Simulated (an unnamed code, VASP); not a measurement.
## Two plane-wave programs on Sb4O

The input INCAR:

```
PREC = Accurate
ENCUT = 600
EDIFF = 1E-7
ISMEAR = 0
SIGMA = 0.1
LREAL = False
LASPH = True
NELM = 100
ALGO = Fast
ISIF = 3
LWAVE = False
LCHARG = False
GGA = PE
IBRION = 2
NSW = 100
EDIFFG = -0.01
```

The input KPOINTS:

```
Automatic mesh
0
Gamma
  8 8 8
```

Contents of POSCAR:

```
Sb4O
1.0
   -3.1234933758      3.1234933758      3.5296368454
    3.1234933758     -3.1234933758      3.5296368454
    3.1234933758      3.1234933758     -3.5296368454
Sb O
4 1
Direct
    0.7500000000      0.2500000000      0.5000000000
    0.2500000000      0.7500000000      0.5000000000
    0.2759147430      0.2759147430      0.0000000000
    0.7240852570      0.7240852570      0.0000000000
    0.0000000000      0.0000000000      0.0000000000
```

Input for the unnamed code:

```yaml
crystal:
  lattice:
    - [-3.1234933758, 3.1234933758, 3.5296368454]
    - [3.1234933758, -3.1234933758, 3.5296368454]
    - [3.1234933758, 3.1234933758, -3.5296368454]
  atoms:
    - { symbol: Sb, position: [0.75, 0.25, 0.5] }
    - { symbol: Sb, position: [0.25, 0.75, 0.5] }
    - { symbol: Sb, position: [0.275914743, 0.275914743, 0.0] }
    - { symbol: Sb, position: [0.724085257, 0.724085257, 0.0] }
    - { symbol: O, position: [0.0, 0.0, 0.0] }
basis:
  ecutwfc: 420
kpoints:
  mp_grid: { grid: [8, 8, 8] }
hamiltonian:
  xc: pbe
scf:
  occupations: { method: gaussian, width: 0.1 }
output:
  forces: true
  stress: true
  eigenvalues: true
  write_density: true
  write_potential: true
  elf: true
  volumetric_format: npy
relax:
  adjacent_minimum: "off"
  f_tol: 0.01
  max_steps: 80
  cell: { stress_tol: 0.05 }
```

Alike in both runs: task relaxation of cell and atoms; functional PBE; k mesh 8 × 8 × 8; occupations gaussian, width 0.1 eV; no spin polarisation.

```csv
,VASP,unnamed code
version,VASP 6.6.1,unnamed code
potentials or method,"VASP PAW PBE potentials, release 64 (Sb, O)","scalar-relativistic, plane waves, PAW"
plane-wave cutoff (eV),600,420
valence electrons in the cell,26,66
```

The unnamed code gave:

* gap on the k mesh at the Fermi level, each at its own relaxed structure (eV): none
* relaxed volume (Å³/atom): 27.41
* relaxed length of the cell vector where the two differ most in proportion (Å): 5.646

Question: Estimate VASP's values.

Answer: gap on the k mesh at the Fermi level, each at its own relaxed structure (eV): none; relaxed volume (Å³/atom): 27.35; relaxed length of the cell vector where the two differ most in proportion (Å): 5.643.

A gap of «none» marks a metal or a gap that the smearing closes. VASP's potentials hold 26 valence electrons a cell and the unnamed code's 66, so a difference there can come from the potentials and not from the codes.

Spin-orbit coupling is off throughout.

Cost of the runs:

|  | unnamed code | VASP |
| --- | --- | --- |
| wall time | 51 s | not given |
| run on | 1 thread | 1 core |
| processor | Intel Xeon at 2.8 GHz (Skylake/Cascade Lake) | virtual AMD Turin |
| launch command | `dft run input.yaml --threads 1 --pin off --max-ram 2560MiB --backend cpu --events-out ev --progress --plain --runs-dir out` | `mpirun -np 1 vasp_std > vasp.out` |

Each time is that of a single run on a host shared with other jobs, which can slow it. The unnamed code's time covers its whole relaxation, of 4 steps. The unnamed code was a development build.
